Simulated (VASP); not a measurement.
# H3C2N in VASP: further runs

Runs on H3C2N. Level: PBE+D3(BJ). Tasks: single point.

All numbers are computed with VASP 6.6.1; they aren't measurements. Logs are shortened: lines on timing, memory, paths and dates and some standing lists are left out, and cuts for length are marked.

### 1 The cell of the first run

The cell holds a disordered packing, 36 atoms: a = 7.475 Å, b = 7.475 Å, c = 7.475 Å, α = 90.00°, β = 90.00°, γ = 90.00°.

### 2 Single point, PBE+D3(BJ)

INCAR reads:

```
PREC = Accurate ; ENCUT = 520
EDIFF = 1E-6 ; ISMEAR = -1
SIGMA = 0.05 ; LREAL = Auto
LASPH = True ; NELM = 120
ALGO = Normal ; ISIF = 2
LWAVE = False ; LCHARG = False
GGA = PE ; IVDW = 12
NBANDS = 72 ; GGA_COMPAT = False
```

KPOINTS reads:

```
regular mesh
0
Gamma
  1 1 1
```

POSCAR reads:

```
H3C2N
1.0
    7.4745810000      0.0000000000      0.0000000000
    0.0000000000      7.4745810000      0.0000000000
    0.0000000000      0.0000000000      7.4745810000
C N H
12 6 18
Direct
    0.5634161968      0.8062257938     -0.0031975036
    0.6009835200      0.9039436458      0.1600089691
    0.9728705863      0.7019925264      0.6536286114
    0.8023994924      0.8041654776      0.6364102550
    0.1356196421      0.1203010577      0.7324959085
    0.1760232446      0.2973812178      0.7980915586
    0.3031072912      0.3426947945      0.2642154791
    0.3375707615      0.4801205579      0.3946575734
   -0.0304364887      0.5909093767      0.2143799097
    0.0949484660      0.7482693679      0.2287753655
    0.6327177403      0.2709583320      0.8334112641
    0.6709138613      0.3403669048      0.6561571813
    0.6641308724      1.0065313360      0.2607637806
    0.6887075008      0.9061377487      0.6061075531
    0.2098044024      0.4265122018      0.8786311902
    0.3942829705      0.6109372552      0.4623269184
    0.1778962593      0.8729452527      0.2585830564
    0.6996512580      0.4218162864      0.5225443406
    0.4239301173      0.8150824775     -0.0314398894
    0.6218408764      0.8846382158     -0.1105346239
    0.5735572335      0.6548862070     -0.0249110954
    1.0816258463      0.7819836323      0.5909227554
    1.0135150051      0.6981260889      0.8000448453
    0.9959755604      0.5518703992      0.6351526594
    0.2224606302      0.0858108301      0.6225900823
    0.1516071603      0.0505446392      0.8535729294
   -0.0075723308      0.1211974290      0.6775229274
    0.3113217985      0.3833659706      0.1197792893
    0.4190335217      0.2491243322      0.2695937070
    0.1960645018      0.2466626557      0.2824639936
    0.0279212975      0.4794248668      0.3141313205
   -0.1360477597      0.6699372179      0.2716406445
   -0.0415274114      0.5548137080      0.0732348743
    0.7749196912      0.2412978065      0.8889461496
    0.5808753695      0.3869915919      0.8989801569
    0.5311468295      0.1684776712      0.8144269224
```

Potentials or basis: VASP PAW PBE potentials, release 64 (C, N, H).

The run is started by

```sh
cat potpaw_PBE.64/C/POTCAR potpaw_PBE.64/N/POTCAR potpaw_PBE.64/H/POTCAR > POTCAR
mpirun -np 1 vasp_gam > vasp.out
```

OUTCAR:

```text
PREC = Accurate
   ENCUT = 520
   EDIFF = 1E-6
   ISMEAR = -1
   LREAL = Auto
   LASPH = True
   NELM = 120
   ISIF = 2
   GGA = PE
   IVDW = 12
 IVDW          = 12

 ion  position               nearest neighbor table
   1  0.563  0.806  0.997-  19 1.07  20 1.09  21 1.15   2 1.45
   2  0.601  0.904  0.160-  13 1.17   1 1.45
   3  0.973  0.702  0.654-  22 1.11  23 1.14  24 1.14   4 1.49
   4  0.802  0.804  0.636-  14 1.16   3 1.49
   5  0.136  0.120  0.732-  26 1.05  25 1.08  27 1.15   6 1.44
   6  0.176  0.297  0.798-  15 1.17   5 1.44
   7  0.303  0.343  0.264-  30 1.08  29 1.11  28 1.12   8 1.44
   8  0.338  0.480  0.395-  16 1.18   7 1.44
   9  0.970  0.591  0.214-  32 1.07  33 1.09  31 1.20  10 1.51
  10  0.095  0.748  0.229-  17 1.14   9 1.51
  11  0.633  0.271  0.833-  35 1.07  36 1.09  34 1.16  12 1.45
  12  0.671  0.340  0.656-  18 1.19  11 1.45
  13  0.664  0.007  0.261-   2 1.17
  14  0.689  0.906  0.606-   4 1.16
  15  0.210  0.427  0.879-   6 1.17
  16  0.394  0.611  0.462-   8 1.18
  17  0.178  0.873  0.259-  10 1.14
  18  0.700  0.422  0.523-  12 1.19
[... 16 lines left out ...]
  35  0.581  0.387  0.899-  11 1.07
  36  0.531  0.168  0.814-  11 1.09

  LATTYP: Found a simple cubic cell.
 ALAT       =     7.4745810000

  Lattice vectors:

 A1 = (   7.4745810000,   0.0000000000,   0.0000000000)
 A2 = (   0.0000000000,   7.4745810000,   0.0000000000)
 A3 = (   0.0000000000,   0.0000000000,   7.4745810000)

Analysis of symmetry for initial positions (statically):
=====================================================================
 Subroutine PRICEL returns:
 Original cell was already a primitive cell.

 Routine SETGRP: Setting up the symmetry group for a
 simple cubic supercell.

 Subroutine GETGRP returns: Found  1 space group operations
 (whereof  1 operations were pure point group operations)
 out of a pool of 48 trial point group operations.

The static configuration has the point symmetry C_1 .

Analysis of symmetry for dynamics (positions and initial velocities):
=====================================================================
 Subroutine PRICEL returns:
 Original cell was already a primitive cell.

 Routine SETGRP: Setting up the symmetry group for a
 simple cubic supercell.

 Subroutine GETGRP returns: Found  1 space group operations
 (whereof  1 operations were pure point group operations)
 out of a pool of 48 trial point group operations.

The dynamic configuration has the point symmetry C_1 .

 Subroutine INISYM returns: Found  1 space group operations
 (whereof  1 operations are pure point group operations),
 and found     1 'primitive' translations

----------------------------------------------------------------------------------------

                                     Primitive cell

  volume of cell :     417.6001

  direct lattice vectors                    reciprocal lattice vectors
     7.474581000  0.000000000  0.000000000     0.133786763  0.000000000  0.000000000
     0.000000000  7.474581000  0.000000000     0.000000000  0.133786763  0.000000000
     0.000000000  0.000000000  7.474581000     0.000000000  0.000000000  0.133786763

  length of vectors
     7.474581000  7.474581000  7.474581000     0.133786763  0.133786763  0.133786763

  position of ions in fractional coordinates (direct lattice)
     0.563416197  0.806225794  0.996802496
     0.600983520  0.903943646  0.160008969
     0.972870586  0.701992526  0.653628611
     0.802399492  0.804165478  0.636410255
     0.135619642  0.120301058  0.732495908
     0.176023245  0.297381218  0.798091559
[... 28 lines left out ...]
     0.580875369  0.386991592  0.898980157
     0.531146830  0.168477671  0.814426922

  ion indices of the primitive-cell ions
   primitive index   ion index
                 1           1
                 2           2
                 3           3
                 4           4
                 5           5
                 6           6
[... 28 lines left out ...]
                35          35
                36          36

----------------------------------------------------------------------------------------

 KPOINTS: regular mesh

Automatic generation of k-mesh.
 Grid dimensions read from file:
 generate k-points for:    1    1    1

 Generating k-lattice:

  Cartesian coordinates                     Fractional coordinates (reciprocal lattice)
     0.133786763  0.000000000  0.000000000     1.000000000  0.000000000  0.000000000
     0.000000000  0.133786763  0.000000000     0.000000000  1.000000000  0.000000000
     0.000000000  0.000000000  0.133786763     0.000000000  0.000000000  1.000000000

  Length of vectors
     0.133786763  0.133786763  0.133786763

  Shift w.r.t. Gamma in fractional coordinates (k-lattice)
     0.000000000  0.000000000  0.000000000

 Subroutine IBZKPT returns following result:
 ===========================================

 Found      1 irreducible k-points:

 Following reciprocal coordinates:
            Coordinates               Weight
  0.000000  0.000000  0.000000      1.000000
   k-points           NKPTS =      1   k-points in BZ     NKDIM =      1   number of bands    NBANDS=     72
   number of dos      NEDOS =    301   number of ions     NIONS =     36
   total plane-waves  NPLWV = 175616
   dimension x,y,z NGX =    56 NGY =   56 NGZ =   56
   dimension x,y,z NGXF=   112 NGYF=  112 NGZF=  112
   ions per type =              12   6  18
   NGX,Y,Z   is equivalent  to a cutoff of  12.46, 12.46, 12.46 a.u.
   NGXF,Y,Z  is equivalent  to a cutoff of  24.91, 24.91, 24.91 a.u.
 SYSTEM =  unknown system
   PREC   = accura    normal or accurate (medium, high low for compatibility)
   ISTART =      0    job   : 0-new  1-cont  2-samecut
   ICHARG =      2    charge: 1-file 2-atom 10-const
   ISPIN  =      1    spin polarized calculation?
   LNONCOLLINEAR =      F non collinear calculations
   LSORBIT =      F    spin-orbit coupling
   LASPH  =      T    aspherical Exc in radial PAW
   ENCUT  =  520.0 eV  38.22 Ry    6.18 a.u.  13.90 13.90 13.90*2*pi/ulx,y,z
   NELM   =    120;   NELMIN=  2; NELMDL= -5     # of ELM steps
   EDIFF  = 0.1E-05   stopping-criterion for ELM
   LREAL  =      T    real-space projection
   EDIFFG = 0.1E-04   stopping-criterion for IOM
   NSW    =      0    number of steps for IOM
   IBRION =     -1    ionic relax: 0-MD 1-quasi-New 2-CG
   NFREE  =      0    steps in history (QN), initial steepest desc. (CG)
   ISIF   =      2    stress and relaxation
   ISYM   =      2    0-nonsym 1-usesym 2-fastsym
   POTIM  = 0.5000    time-step for ionic-motion
   TEBEG  =    0.0;   TEEND  =   0.0 temperature during run
   PSTRESS=    0.0 pullay stress
   NELECT =      96.0000    total number of electrons
   NUPDOWN=      -1.0000    fix difference up-down
   EMIN   =  10.00;   EMAX   =-10.00  energy-range for DOS
   EFERMI =   0.00;   METHOD = LEGACY
   ISMEAR =    -1;   SIGMA  =   0.05  broadening in eV -4-tet -1-fermi 0-gaus
   EFERMI_NEDOS =   21; number of points for ismear=-14 and -15
   IALGO  =     38    algorithm
   IMIX   =      4    mixing-type and parameters
     AMIX     =   0.40;   BMIX     =  1.00
     AMIX_MAG =   1.60;   BMIX_MAG =  1.00
  volume/ion in A,a.u.               =      11.60        78.28
  Fermi-wavevector in a.u.,A,eV,Ry     =   1.002871  1.895151 13.684062  1.005750
  Thomas-Fermi vector in A             =   2.135386
   LORBIT       =      0    0 simple, 1 ext, 2 COOP (PROOUT), +10 PAW based schemes
   GGA     = PE    functional components
   LHFCALC =     F    Hartree Fock is set to
   AEXX    =    0.0000 exact exchange contribution
   IVDW    =    12    specifies the selected vdW correction
   LEPSILON=     F    determine dielectric tensor
   LRPA    =     F    only Hartree local field effects (RPA)
 non-spin polarized calculation
  energy-cutoff  :      520.00
  volume of cell :      417.60
 maximum number of plane-waves:      5562
 NGX is ok and might be reduce to    54

 number of electron      96.0000003 magnetization

 Free energy of the ion-electron system (eV)
  ---------------------------------------------------
  ext. energy  EPLUGINS =         0.00000000
  ---------------------------------------------------
  free energy    TOTEN  =      -217.34593907 eV

  energy without entropy =     -217.34593907  energy(sigma->0) =     -217.34593907

 E-fermi :  -1.6847     XC(G=0):  -7.1235

 val. band max:       -2.9294849573   @ k =   0.0000   0.0000   0.0000
 cond. band min:       2.0966545123   @ k =   0.0000   0.0000   0.0000
 fundamental gap:      5.0261394695
 Fermi energy:        -1.6847172122

 k-point     1 :       0.0000    0.0000    0.0000
  band No.  band energies     occupation
      1     -19.5115      2.00000
      2     -18.7964      2.00000
      3     -18.6572      2.00000
      4     -18.3815      2.00000
      5     -18.2698      2.00000
      6     -18.1467      2.00000
[... 52 lines left out ...]
     59       3.9085      0.00000
     60       4.0318      0.00000
 [bands above 60 left out]

------------------------ aborting loop because EDIFF is reached ----------------------------------------

 Edisp (eV)   -2.04424

 E8    (eV) :    -0.4936

  FORCE on cell =-STRESS in cart. coord.  units (eV):
  Direction    XX          YY          ZZ          XY          YZ          ZX
  --------------------------------------------------------------------------------------
  -------------------------------------------------------------------------------------
  Total       1.78967    -1.98769    -0.15967     0.45395     0.13517    -2.25179
  in kB       6.86630    -7.62603    -0.61258     1.74163     0.51861    -8.63928
  external pressure =       -0.46 kB  Pullay stress =        0.00 kB

 VOLUME and BASIS-vectors are now :
 -----------------------------------------------------------------------------
  energy-cutoff  :      520.00
  volume of cell :      417.60
      direct lattice vectors                 reciprocal lattice vectors
     7.474581000  0.000000000  0.000000000     0.133786763  0.000000000  0.000000000
     0.000000000  7.474581000  0.000000000     0.000000000  0.133786763  0.000000000
     0.000000000  0.000000000  7.474581000     0.000000000  0.000000000  0.133786763

 POSITION                                       TOTAL-FORCE (eV/Angst)
 -----------------------------------------------------------------------------------
      4.21130      6.02620      7.45068        -0.671965     -0.972125     -0.102187
      4.49210      6.75660      1.19600         1.181987     -0.014089      0.107447
      7.27180      5.24710      4.88560         0.719557     -0.078645      2.062033
      5.99760      6.01080      4.75690         1.729327     -1.349121     -0.662095
      1.01370      0.89920      5.47510        -1.719096      1.899452     -1.396454
      1.31570      2.22280      5.96540         0.083408      0.426028      0.119497
[... 28 lines left out ...]
      4.34180      2.89260      6.71950        -0.531006      0.447760      0.954074
      3.97010      1.25930      6.08750         0.333373     -0.532742      0.662737
 -----------------------------------------------------------------------------------
    total drift:                                0.000347     -0.006404     -0.040308

  FREE ENERGIE OF THE ION-ELECTRON SYSTEM (eV)
  ---------------------------------------------------
  free  energy   TOTEN  =      -219.3901745163 eV

  energy  without entropy=     -219.3901745162  energy(sigma->0) =     -219.39017452
```

It took 72 s on 1 thread of Intel Xeon 8481C, shared host; peak memory 0.38 GiB.

What came out:

| Quantity | Value |
| --- | --- |
| Free energy | -219.3902 eV |
| Pressure | 0.0 GPa |
| Largest force | 3.889 eV/Å |
| Band gap on the k mesh | 5.03 eV |
| Dispersion energy per atom | -0.057 eV |

Forces in eV/Å, atoms in the order of the input:
```
C   -0.672 -0.972 -0.102
C    1.182 -0.014  0.107
C    0.720 -0.079  2.062
C    1.729 -1.349 -0.662
C   -1.719  1.899 -1.396
C    0.083  0.426  0.119
C    1.731 -1.548 -0.674
C    0.701  1.570 -0.417
C    2.889  0.696  1.643
C   -1.628 -3.422 -0.873
C    2.235  0.157 -0.980
C    0.520  1.821 -2.585
N   -0.554 -0.426 -0.536
N   -0.343  0.148  0.481
N   -0.026  0.266 -0.444
N   -1.043 -1.283  0.050
N    1.455  2.707  0.228
N   -0.076 -1.879  2.105
H   -1.439  0.376 -0.023
H    0.528 -0.341 -0.333
H    0.843  1.408  0.868
H   -0.393 -0.524 -0.121
H   -0.428  0.580 -0.725
H   -1.116  1.524 -0.837
H    0.534 -0.521 -0.267
H    0.008 -1.850  0.975
H    1.116 -0.285  0.628
H   -0.503  0.463  1.009
H    0.088  0.170  0.307
H   -0.718  0.182  0.272
H   -1.491  1.743 -1.878
H   -1.704 -0.780  0.192
H   -0.265 -0.352  0.253
H   -2.048 -0.427 -0.061
H   -0.531  0.448  0.954
H    0.333 -0.533  0.663
```

Levels at points of the mesh, in eV from the valence-band top:
```csv
k point,band 44,band 45,band 46,band 47,band 48,band 49,band 50,band 51,band 52,band 53
"(0.00, 0.00, 0.00)",-0.83,-0.72,-0.61,-0.49,0.00,5.03,5.53,5.63,5.95,6.10
```

Caveat: the k points lie up to 0.84 Å⁻¹ apart.

### 3 Single point, PBE+D3(BJ)

This run uses another cell than the first one, of 12.15 Å³/atom.

INCAR reads:

```
PREC = Accurate ; ENCUT = 520
EDIFF = 1E-6 ; ISMEAR = -1
SIGMA = 0.05 ; LREAL = Auto
LASPH = T ; NELM = 120
ALGO = Normal ; ISIF = 2
LWAVE = F ; LCHARG = F
GGA = PE ; IVDW = 12
NBANDS = 72 ; GGA_COMPAT = F
```

KPOINTS reads:

```
Automatic mesh
0
Gamma
  1 1 1
```

POSCAR reads:

```
H3C2N
1.0
    7.4656140000     -0.0575130000      0.0507800000
   -0.0575130000      7.8676960000      0.0539190000
    0.0507800000      0.0539190000      7.4481170000
C N H
12 6 18
Direct
    0.5162742762      0.7777716048      0.0300810158
    0.6446718017      0.8523647377      0.1526432670
    0.9887394826      0.7518467041      0.6595832190
    0.8020297476      0.8260196576      0.6668443548
    0.1001470426      0.1189514873      0.7656969927
    0.1522166829      0.2911092471      0.8103892725
    0.4835783369      0.3888408743      0.2472273168
    0.3940587461      0.4965137758      0.3754530401
   -0.0335156184      0.6025980521      0.1727430488
    0.0393529303      0.7798592690      0.1941366424
    0.6237479658      0.2586872167      0.8234803404
    0.6657952044      0.3730444077      0.6712269340
    0.7454104907      0.9280322588      0.2447208447
    0.6595057185      0.8849498753      0.6475186530
    0.1963557576      0.4025612557      0.9006737346
    0.3033806149      0.6074229046      0.4196957025
    0.1350269576      0.8932121013      0.1695975275
    0.7594021627      0.4553278927      0.5766808891
    0.3779013208      0.7540869219      0.0965815330
    0.5078972729      0.8441525905     -0.0987641423
    0.5456277890      0.6447376547     -0.0170473408
    1.0700818020      0.8204312566      0.5645486521
    1.0619597376      0.7421725779      0.7917110434
    1.0057868670      0.6268636274      0.6170990981
    0.1944806311      0.0349497095      0.7068282923
    0.0218703421      0.0720632706      0.8973816932
    0.0125470946      0.1166620049      0.6762074978
    0.5882377618      0.4809676150      0.1970425537
    0.5506964138      0.2632411228      0.2924956654
    0.4096863550      0.3351340546      0.1322248340
   -0.0423142370      0.5412756983      0.2999635576
   -0.1623680013      0.6312840809      0.1040540637
    0.0675995226      0.5542818830      0.0828371750
    0.6381676138      0.3309420208      0.9338400277
    0.4988738114      0.1903794309      0.7946038065
    0.7292169083      0.1692646872      0.8070689253
```

Potentials or basis: VASP PAW PBE potentials, release 64 (C, N, H).

The run is started by

```sh
cat potpaw_PBE.64/C/POTCAR potpaw_PBE.64/N/POTCAR potpaw_PBE.64/H/POTCAR > POTCAR
mpirun -np 1 vasp_gam > vasp.out
```

It took 89 s on 1 thread of Intel Xeon 8481C, shared host; peak memory 0.41 GiB.

It converged, with:

```yaml
Free_energy: -219.2057 eV
Pressure: 1.5 GPa
Largest_force: 8.210 eV/Å
Band_gap_on_the_k_mesh: 5.26 eV
Dispersion_energy_per_atom: -0.055 eV
```

Forces on the atoms (eV/Å):
```
C   -0.964 -1.791  0.567
C    0.318  0.892  0.228
C   -0.781  1.382  2.293
C    0.907 -0.890 -0.716
C    2.380  0.430  6.432
C    0.424 -1.367  0.464
C    1.969 -1.743  0.005
C   -0.697 -0.937 -1.459
C   -0.249  3.332 -0.747
C   -0.980 -3.366 -0.214
C   -0.826 -1.058 -4.183
C    1.287  0.128  0.373
N   -1.462 -0.778 -0.949
N    1.172 -0.358  0.536
N    0.362  1.133 -0.257
N   -0.167  0.380  1.154
N    1.512  2.612 -0.169
N   -0.763 -0.091 -0.460
H    1.102  0.867 -0.392
H   -0.058  0.597  0.009
H    0.370  0.802  0.535
H    0.556  0.972 -0.645
H   -0.838  0.726 -0.688
H   -0.913 -1.744 -0.766
H    1.391 -0.428  0.503
H    1.571  0.050 -1.598
H   -5.876  0.325 -5.724
H    0.036 -0.847 -0.113
H   -0.461  1.762  0.309
H   -0.644  0.994  0.470
H   -0.442 -0.796  0.908
H    0.438 -0.992  0.372
H    0.014 -0.841 -0.320
H   -0.158  1.376  3.045
H   -0.095  0.143  0.784
H    0.565 -0.874  0.416
```

Stress tensor (GPa, compression positive):
```
1.02 0.69 0.35
0.69 1.42 0.19
0.35 0.19 2.07
```

Levels at points of the mesh, in eV from the valence-band top:
| k point | band 44 | band 45 | band 46 | band 47 | band 48 | band 49 | band 50 | band 51 | band 52 | band 53 |
| --- | --- | --- | --- | --- | --- | --- | --- | --- | --- | --- |
| (0.00, 0.00, 0.00) | -0.59 | -0.55 | -0.48 | -0.30 | 0.00 | 5.26 | 6.06 | 6.22 | 6.27 | 6.37 |

Caveat: the k points lie up to 0.84 Å⁻¹ apart; the atoms stand as in a frame of molecular dynamics.
